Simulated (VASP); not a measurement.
Set up this calculation in VASP 6.6.1, as the native input.

```yaml
Task: single point
Functional: PBEsol
Potentials_or_basis: VASP PAW PBE potentials, release 64 (Te, Mo_sv)
Cutoff: 500 eV
k_mesh: 6 × 6 × 2
Occupations: gaussian, width 0.05 eV
Spin: collinear spin
Starting_moments: "[0.09, 0.09, 0.09, 0.09, -0.98, -0.98] μB"
Hubbard_terms: Mo d U = 7.0 eV
Dipole_correction: no
Further_INCAR_settings: ALGO = Normal; EDIFF = 1e-06; NBANDS = 39
```

The structure of Te2Mo lies in POSCAR:

```
Te2Mo
1.0
    3.5181997400      0.0000000000      0.0000000000
   -1.7590998700      3.0468503500      0.0000000000
    0.0000000000      0.0000000000     13.9735999500
Te Mo
4 2
Direct
    0.3333333333      0.6666666667      0.6210000000
    0.6666666667      0.3333333333      0.1210000000
    0.3333333333      0.6666666667      0.8790000000
    0.6666666667      0.3333333333      0.3790000000
    0.3333333333      0.6666666667      0.2500000000
    0.6666666667      0.3333333333      0.7500000000
```

These files were run (other wordings do the same):

INCAR

```
SYSTEM = Te2Mo
ALGO     = Normal         ! electronic algorithm
EDIFF    = 1E-6           ! SCF threshold, eV
ENCUT    = 500            ! plane-wave cutoff, eV
GGA      = PS             ! functional
GGA_COMPAT= .False.      
ISIF     = 2              ! what is computed and relaxed
ISMEAR   = 0              ! smearing method
ISPIN    = 2              ! spin polarisation
LASPH    = .True.         ! aspherical terms in the spheres
LCHARG   = .True.         ! write CHGCAR
LDAU     = .True.         ! DFT+U
LDAUJ    = 0 0          
LDAUL    = -1 2           ! shell
LDAUPRINT= 1            
LDAUTYPE = 2            
LDAUU    = 0 7            ! U, eV
LELF     = .True.         ! ELF
LMAXMIX  = 4              ! l up to which the mixer works
LORBIT   = 11             ! projections on sites
LREAL    = .False.        ! projectors in reciprocal space
LVHAR    = .True.       
LWAVE    = .False.        ! write WAVECAR
MAGMOM   = 0.09 0.09 0.09 0.09 -0.98 -0.98 ! initial moments
NBANDS   = 39             ! bands
NELM     = 200            ! most SCF steps
PREC     = Accurate       ! precision mode
SIGMA    = 0.05           ! smearing width, eV
```

KPOINTS

```
k-points
0
Gamma
  6 6 2
  0 0 0
```

Potentials or basis: VASP PAW PBE potentials, release 64 (Te, Mo_sv).

Run with:

```sh
$ cat potpaw_PBE.64/Te/POTCAR potpaw_PBE.64/Mo_sv/POTCAR > POTCAR
$ mpirun -np 1 vasp_std > vasp.out
```

It gave:

| Property | Result |
| --- | --- |
| Pressure | 1.5 GPa |
| Largest force | 0.330 eV/Å |
| Band gap on the k mesh | 0.75 eV (least direct gap 1.05 eV) |
| Net moment | 0.00 μB per cell |
| Valence electrons inside the program's atomic spheres | Te 3.44; Mo 12.26 |

Caveat: the PAW data sets were made with another functional, which shifts forces and pressure a little; spin-orbit coupling is left out, which moves the levels of the heavy elements; this functional lacks dispersion, which binds layers or chains, so the pressure and a relaxed spacing across them are unreliable; the U is typed as a test and isn't derived for this compound.

Wall time 7.8 min on 1 thread of Oxide Virtual Turin-like Processor (shared host), peak memory 0.37 GiB.
